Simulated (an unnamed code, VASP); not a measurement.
# MoS2: VASP beside the unnamed code

```
Mo S
1.0
     3.16900    0.00000    0.00000
    -1.58450    2.74443    0.00000
     0.00000    0.00000   12.32400
Mo S
2 4
Cartesian
  0.0000 1.8296 3.0810
  1.5845 0.9148 9.2430
  0.0000 1.8296 7.6779
  1.5845 0.9148 1.5159
  0.0000 1.8296 10.8081
  1.5845 0.9148 4.6461
```

Alike in both runs: task electric field gradients; functional PBEsol; k mesh 14 × 14 × 3; occupations fermi-dirac, width 0.02 eV; collinear spin.

|  | VASP | unnamed code |
| --- | --- | --- |
| version | VASP 6.6.1 | unnamed code |
| potentials or method | VASP PAW PBE potentials, release 64 (Mo_sv, S) | plane-wave PAW, scalar-relativistic |
| plane-wave cutoff (eV) | 400 | 420 |
| valence electrons in the cell | 52 | 52 |

|  | VASP | unnamed code | unnamed code less VASP |
| --- | --- | --- | --- |
| gap on the k mesh at the Fermi level (eV) | 0.88 | 0.86 | -0.015 |
| pressure (GPa) | -3.2 | -3.0 | +0.26 |
| traceless stress, the component that is largest in VASP (GPa) | 0.60 | 0.61 | +0.008 |
| rms of the force components (eV/Å) | 0.146 | 0.147 | +0.0010 |
| net moment per atom (μB) | 0.00 | 0.00 | 0.000 |
| size of Vzz on the site where it differs most (V/Å²) | 78.6 | 74.5 | -4.16 |

VASP's potentials were made for PBE, not for PBEsol, and the unnamed code warns of the same on its side. Atom by atom the forces differ by 0.001 eV/Å (rms over components). The unnamed code's warnings: seeded moment not kept.

How long it took:

|  | VASP | unnamed code |
| --- | --- | --- |
| wall time | not given | 16 s |
| run on | 1 core | 2 threads |
| processor | Intel Xeon 8259CL | Intel Xeon at 2.3 GHz |
| launch command | `mpirun -np 1 vasp_std > vasp.out` | `dft run input.yaml --threads 2 --pin off --max-ram 3072MiB --backend cpu --events-out ev --progress --plain --runs-dir out` |

Each run was timed once on a shared host, so it is rough. A run may also have computed things that aren't shown. The unnamed code was a development build.
